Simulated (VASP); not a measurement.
# Mn (Im-3m) in VASP: a series of runs, part 2 of 2

VASP 6.6.1. Earlier steps stand in the parts before.

### 3 Single point, PBE, collinear spin, ferromagnetic start

This run uses another cell than the first one, of 10.92 Å³/atom.

Contents of INCAR:

```
ALGO = Normal
EDIFF = 1E-6
ENCUT = 520
GGA = PE
ISIF = 2
ISMEAR = -1
ISPIN = 2
LASPH = True
LCHARG = False
LMAXMIX = 4
LORBIT = 11
LREAL = False
LWAVE = False
MAGMOM = -0.802
NBANDS = 16
NELM = 150
PREC = Accurate
SIGMA = 0.05
```

Contents of KPOINTS:

```
k-points
0
Gamma
  26 26 26
```

Contents of POSCAR:

```
Mn
1.0
   -1.3975143256      1.3975143256      1.3975143256
    1.3975143256     -1.3975143256      1.3975143256
    1.3975143256      1.3975143256     -1.3975143256
Mn
1
Direct
    0.0000000000      0.0000000000      0.0000000000
```

Potentials or basis: VASP PAW PBE potentials, release 64 (Mn_pv).

Run with:

```
cat potpaw_PBE.64/Mn_pv/POTCAR > POTCAR
mpirun -np 1 vasp_std > vasp.out
```

OUTCAR:

```text
EDIFF = 1E-6
   ENCUT = 520
   GGA = PE
   ISIF = 2
   ISMEAR = -1
   ISPIN = 2
   LASPH = True
   LORBIT = 11
   LREAL = False
   NELM = 150
   PREC = Accurate

 ion  position               nearest neighbor table
   1  0.000  0.000  0.000-

  LATTYP: Found a body centered cubic cell.
 ALAT       =     2.7950286512

  Lattice vectors:

 A1 = (  -1.3975143256,   1.3975143256,   1.3975143256)
 A2 = (   1.3975143256,  -1.3975143256,   1.3975143256)
 A3 = (   1.3975143256,   1.3975143256,  -1.3975143256)

Analysis of symmetry for initial positions (statically):
=====================================================================
 Subroutine PRICEL returns:
 Original cell was already a primitive cell.

 Routine SETGRP: Setting up the symmetry group for a
 body centered cubic supercell.

 Subroutine GETGRP returns: Found 48 space group operations
 (whereof 48 operations were pure point group operations)
 out of a pool of 48 trial point group operations.

The static configuration has the point symmetry O_h .

Analysis of symmetry for dynamics (positions and initial velocities):
=====================================================================
 Subroutine PRICEL returns:
 Original cell was already a primitive cell.

 Routine SETGRP: Setting up the symmetry group for a
 body centered cubic supercell.

 Subroutine GETGRP returns: Found 48 space group operations
 (whereof 48 operations were pure point group operations)
 out of a pool of 48 trial point group operations.

The dynamic configuration has the point symmetry O_h .

Analysis of structural, dynamic, and magnetic symmetry:
=====================================================================
 Subroutine PRICEL returns:
 Original cell was already a primitive cell.

 Routine SETGRP: Setting up the symmetry group for a
 body centered cubic supercell.

 Subroutine GETGRP returns: Found 48 space group operations
 (whereof 48 operations were pure point group operations)
 out of a pool of 48 trial point group operations.

The overall configuration has the point symmetry O_h .

[... 125 lines left out ...]
   LEPSILON=     F    determine dielectric tensor
   LRPA    =     F    only Hartree local field effects (RPA)
 spin polarized calculation
  energy-cutoff  :      520.00
  volume of cell :       10.92
 maximum number of plane-waves:       321
   NGX =  9   NGY =  9   NGZ =  9

 number of electron      13.0000009 magnetization      -0.8586902

 Free energy of the ion-electron system (eV)
  ---------------------------------------------------
  ext. energy  EPLUGINS =         0.00000000
  ---------------------------------------------------
  free energy    TOTEN  =        -8.86097319 eV

  energy without entropy =       -8.84400057  energy(sigma->0) =       -8.85248688

 E-fermi :  10.5413     XC(G=0): -13.9201

 val. band max:       10.5407872133   @ k =   0.1923   0.1538   0.1154
 cond. band min:      10.5415271504   @ k =  -0.3077   0.3846   0.1538
 fundamental gap:      0.0007399371
 Fermi energy:        10.5413376124

 spin component 1

 k-point     1 :       0.0000    0.0000    0.0000
  band No.  band energies     occupation
      1     -36.8303      1.00000
      2     -36.8303      1.00000
      3     -36.8303      1.00000
      4       2.1047      1.00000
      5       9.4601      1.00000
      6       9.4601      1.00000
[... 435 lines left out ...]
      5       8.1144      1.00000
      6      10.1928      0.99906
[... 8 lines left out ...]
     15      42.8403      0.00000
     16      44.3610      0.00000

 [... further k-points ...]

 spin component 2

 k-point     1 :       0.0000    0.0000    0.0000
  band No.  band energies     occupation
      1     -37.8082      1.00000
      2     -37.8082      1.00000
      3     -37.8082      1.00000
      4       1.9810      1.00000
      5       8.7453      1.00000
      6       8.7453      1.00000
[... 435 lines left out ...]
      5       7.4739      1.00000
      6       9.8213      1.00000
[... 8 lines left out ...]
     15      41.6795      0.00000
     16      44.1655      0.00000

 [... further k-points ...]
[... 5 lines left out ...]
  --------------------------------------------------------------------------------------
  -------------------------------------------------------------------------------------
  Total        0.0315425      0.0315425      0.0315425      0.0000000      0.0000000     -0.0000000
  in kB        4.6289022      4.6289022      4.6289022      0.0000000      0.0000000     -0.0000000
  external PRESSURE =       4.6289022 kB  Pullay stress =       0.0000000 kB

 VOLUME and BASIS-vectors are now :
 -----------------------------------------------------------------------------
  energy-cutoff  :      520.00
  volume of cell :       10.92
      direct lattice vectors                 reciprocal lattice vectors
    -1.397514326  1.397514326  1.397514326     0.000000000  0.357778086  0.357778086
     1.397514326 -1.397514326  1.397514326     0.357778086  0.000000000  0.357778086
     1.397514326  1.397514326 -1.397514326     0.357778086  0.357778086  0.000000000

 POSITION                                       TOTAL-FORCE (eV/Angst)
 -----------------------------------------------------------------------------------
      0.00000      0.00000      0.00000        -0.000000     -0.000000     -0.000000
 -----------------------------------------------------------------------------------
    total drift:                                0.000000      0.000000      0.000000

  FREE ENERGIE OF THE ION-ELECTRON SYSTEM (eV)
  ---------------------------------------------------
  free  energy   TOTEN  =        -8.8609731864 eV

  energy  without entropy=       -8.8440005658  energy(sigma->0) =       -8.85248688

 total charge

# of ion       s       p       d       tot
------------------------------------------
    1        0.412   6.398   5.136  11.946

 magnetization (x)

# of ion       s       p       d       tot
------------------------------------------
    1        0.004   0.013  -0.874  -0.857
```

OSZICAR:

```text
N       E                     dE             d eps       ncg     rms          rms(c)
DAV:   1     0.814611516904E+02    0.81461E+02   -0.68771E+03 33480   0.104E+03
DAV:   2    -0.867276170273E+01   -0.90134E+02   -0.85340E+02 35912   0.269E+02
DAV:   3    -0.104891941526E+02   -0.18164E+01   -0.18121E+01 39560   0.410E+01
DAV:   4    -0.104949716050E+02   -0.57775E-02   -0.57772E-02 39712   0.229E+00
DAV:   5    -0.104950054472E+02   -0.33842E-04   -0.33844E-04 38048   0.156E-01    0.133E+01
DAV:   6    -0.890540890406E+01    0.15896E+01   -0.25695E+00 39552   0.317E+01    0.222E+00
DAV:   7    -0.886514923175E+01    0.40260E-01   -0.10350E-01 34696   0.512E+00    0.112E+00
DAV:   8    -0.885807180510E+01    0.70774E-02   -0.30542E-03 39488   0.581E-01    0.819E-01
DAV:   9    -0.885851646963E+01   -0.44466E-03   -0.19283E-03 42176   0.503E-01    0.353E-01
DAV:  10    -0.885919614956E+01   -0.67968E-03   -0.21024E-04 36632   0.185E-01    0.313E-01
DAV:  11    -0.886088069352E+01   -0.16845E-02   -0.25418E-03 36592   0.551E-01    0.126E-01
DAV:  12    -0.886096978900E+01   -0.89095E-04   -0.11539E-04 33592   0.102E-01    0.677E-02
DAV:  13    -0.886092689626E+01    0.42893E-04   -0.31178E-05 38120   0.721E-02    0.551E-02
DAV:  14    -0.886096746296E+01   -0.40567E-04   -0.60707E-05 36808   0.938E-02    0.176E-02
DAV:  15    -0.886097383598E+01   -0.63730E-05   -0.33357E-06 35672   0.226E-02    0.180E-03
DAV:  16    -0.886097318644E+01    0.64953E-06   -0.15088E-07 17816   0.372E-03
   1 F= -.88609732E+01 E0= -.88524869E+01  d E =-.169726E-01  mag=    -0.8577
```

Wall time 71 s (1 thread of Intel Xeon 6975P-C (Granite Rapids), shared host); peak memory 0.24 GiB.

What came out:

| Quantity | Value |
| --- | --- |
| Free energy | -8.8610 eV |
| Pressure | 0.5 GPa |
| Net moment | -0.86 μB per cell |
| Site moments | Mn -0.86 μB |
| Valence electrons inside the program's atomic spheres | Mn 11.95 |

Levels at points of the mesh, in eV from the Fermi level:
Spin up:
| k point | band 2 | band 3 | band 4 | band 5 | band 6 | band 7 | band 8 | band 9 | band 10 | band 11 |
| --- | --- | --- | --- | --- | --- | --- | --- | --- | --- | --- |
| (0.00, 0.00, 0.00) | -47.37 | -47.37 | -8.44 | -1.08 | -1.08 | -1.08 | 1.01 | 1.01 | 23.65 | 23.65 |
| (0.50, 0.00, 0.00) | -47.61 | -47.37 | -4.52 | -2.55 | 0.76 | 0.95 | 1.32 | 2.43 | 9.51 | 17.96 |
| (0.50, 0.50, 0.50) | -47.89 | -47.89 | -4.24 | -4.24 | 2.07 | 2.07 | 2.07 | 10.63 | 10.63 | 10.63 |
Spin down:
```tsv
k point	band 4	band 5	band 6	band 7	band 8	band 9	band 10	band 11
(0.00, 0.00, 0.00)	-8.56	-1.80	-1.80	-1.80	-0.06	-0.06	23.68	23.68
(0.50, 0.00, 0.00)	-5.03	-3.19	-0.03	0.22	0.66	1.60	8.95	17.88
(0.50, 0.50, 0.50)	-4.94	-4.94	1.25	1.25	1.25	10.48	10.48	10.48
```
